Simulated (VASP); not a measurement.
Here is a VASP 6.6.1 calculation.

INCAR

```
SYSTEM = AlAs
PREC = Accurate
ENCUT = 500
EDIFF = 1E-6
ISMEAR = -1
SIGMA = 0.05
LREAL = .False.
LASPH = .True.
NELM = 120
ALGO = Normal
ISIF = 2
LWAVE = .False.
LCHARG = .True.
GGA = PS
LELF = .True.
LVHAR = .True.
NBANDS = 11
GGA_COMPAT = .False.
```

Contents of KPOINTS:

```
Automatic mesh
0
Gamma
  8 8 8
  0 0 0
```

Contents of POSCAR:

```
AlAs
1.0
    0.0000000000      2.7348889126      2.7348889126
    2.7348889126      0.0000000000      2.7348889126
    2.7348889126      2.7348889126      0.0000000000
As Al
1 1
Direct
    0.7500000000      0.7500000000      0.7500000000
    0.0000000000      0.0000000000      0.0000000000
```

Potentials or basis: VASP PAW PBE potentials, release 64 (As, Al).

Launch:

```sh
$ cat potpaw_PBE.64/As/POTCAR potpaw_PBE.64/Al/POTCAR > POTCAR
$ mpirun -np 1 vasp_std > vasp.out
```

Q: Predict the pressure.

A: 10.5 GPa.

Q: Predict the band gap on the k mesh.

A: 1.12 eV (least direct gap 2.81 eV).

Caveat: the cell stands under pressure; the PAW data sets were made with another functional, which shifts forces and pressure a little. PBEsol gaps usually lie below the measured ones, often by a third to a half.

Cost: the PBEsol single point behind this (2 atoms in its input) needed 12 s of wall time on one MPI rank of Intel Xeon Platinum 8488C (Sapphire Rapids). The host was shared with other jobs.
